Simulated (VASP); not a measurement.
A run of VASP 6.6.1 is set up as follows.

Contents of INCAR:

```
SYSTEM = H6C2O
PREC     = Accurate       ! precision mode
ENCUT    = 520            ! plane-wave cutoff, eV
EDIFF    = 1E-6           ! SCF threshold, eV
ISMEAR   = -1             ! smearing method
SIGMA    = 0.05           ! smearing width, eV
LREAL    = Auto         
LASPH    = .TRUE.         ! aspherical terms in the spheres
NELM     = 120            ! most SCF steps
ALGO     = Normal         ! electronic algorithm
ISIF     = 2              ! what is computed and relaxed
LWAVE    = .FALSE.        ! write WAVECAR
LCHARG   = .TRUE.         ! write CHGCAR
GGA      = PS             ! functional
LELF     = .TRUE.         ! ELF
LVHAR    = .TRUE.       
NBANDS   = 64             ! bands
GGA_COMPAT= .FALSE.
```

KPOINTS

```
regular mesh
0
G
  1 1 1
  0 0 0
```

Contents of POSCAR:

```
H6C2O
1.0
    7.5290720000      0.0000000000      0.0000000000
    0.0000000000      7.5290720000      0.0000000000
    0.0000000000      0.0000000000      7.5290720000
C O H
8 4 24
Direct
   -0.0120599192      0.4878024808      0.0083410014
    0.1059227485      0.5796331872      0.1445330846
    0.3019495630      0.9919150727      0.5261870254
    0.1274393445      1.0789908770      0.4671757688
    0.5676662409      0.4405987883      0.5598299498
    0.7606647937      0.5057861048      0.5628050841
    0.7561622468      0.9698273572      1.0756305691
    0.6465338623      0.8067926565      1.0385609276
    0.2764351304      0.6541045165      0.0809528717
    0.1575492969      1.2377753859      0.3661673045
    0.8307796764      0.4985474970      0.3862096152
    0.5959167345      0.7219880485      1.2099499115
    0.2657963691      0.6765242782     -0.0465528819
    0.0251823864      0.6943618018      0.2045936073
    0.1492481411      0.4850929836      0.2506417790
   -0.1422751702      0.4697126020      0.0542696364
   -0.0541102542      0.5810543451     -0.1026952591
    0.0466989823      0.3564184271     -0.0407088682
    0.0895063827      1.3299779840      0.4058800341
    0.0611363525      0.9880766182      0.3802593467
    0.0437371299      1.0870131140      0.5883195167
    0.2921741219      0.8467577412      0.5695256998
    0.3955733190      1.0092877316      0.4112459012
    0.3546386593      1.0723499523      0.6416992692
    0.7439429454      0.5846537262      0.3315548052
    0.7828853277      0.6425758712      0.6245125561
    0.8342329573      0.4060128526      0.6261462236
    0.5034086538      0.4509586308      0.6908819573
    0.4729002459      0.5135559867      0.4579448835
    0.5986926410      0.3047653150      0.5188421628
    0.4867133692      0.6580359439      1.1746334741
    0.5274753648      0.8667469245      0.9628012589
    0.6979080556      0.6872692943      0.9498116102
    0.7726715856      1.0467558286      0.9497452010
    0.7002722248      1.0637831595      1.1766655970
    0.8961130934      0.9581393298      1.1240827555
```

Potentials or basis: VASP PAW PBE potentials, release 64 (C, O, H).

The run is started by

```bash
$ cat potpaw_PBE.64/C/POTCAR potpaw_PBE.64/O/POTCAR potpaw_PBE.64/H/POTCAR > POTCAR
$ mpirun -np 1 vasp_gam > vasp.out
```

Q: Estimate the largest force.

A: 3.974 eV/Å.

Q: Predict the band gap on the k mesh.

A: 4.59 eV.

Q: What does it give for the pressure?

A: -1.4 GPa.

Forces on the atoms (eV/Å):
```
C    1.971  0.260 -1.635
C   -0.122  0.879  0.624
C    0.565  0.683  0.221
C    0.556 -0.525  0.558
C   -0.216  1.200 -0.924
C   -0.865  1.525 -0.749
C    1.482  0.868 -0.256
C   -0.777 -0.965  0.109
O   -1.050 -0.606 -0.434
O    2.284 -3.223 -0.433
O   -0.979  1.011  0.268
O    0.405  0.705 -1.400
H   -0.032  0.014  0.136
H    0.804 -0.926 -0.283
H   -0.351  0.655 -0.573
H   -1.467 -0.840  1.433
H    1.083 -0.474  0.104
H   -0.550  1.152  0.194
H   -2.478  2.700  1.364
H   -0.677 -0.798 -0.730
H   -0.173  0.745 -0.253
H   -0.123  1.149 -0.548
H   -0.161 -0.472  0.630
H   -0.038 -0.549 -0.617
H    0.614 -0.256 -0.977
H   -0.131 -0.822 -0.268
H    1.086 -1.004  1.632
H    0.045 -0.305  0.076
H    1.455 -0.957  1.199
H   -1.136 -0.468 -0.100
H   -0.455 -0.025  0.239
H    0.476 -0.951  0.891
H   -0.074  1.999  0.848
H   -0.207 -0.132  0.302
H   -0.418 -0.585 -0.505
H   -0.350 -0.664 -0.142
```

Caveat: the k points lie up to 0.83 Å⁻¹ apart; the atoms stand as in a frame of molecular dynamics; the PAW data sets were made with another functional, which shifts forces and pressure a little.

Run time: the PBEsol single point behind this (36 atoms in its input) took 68 s (wall time) on one MPI rank of Intel Xeon (Emerald Rapids). The host was shared, so the time is rough.
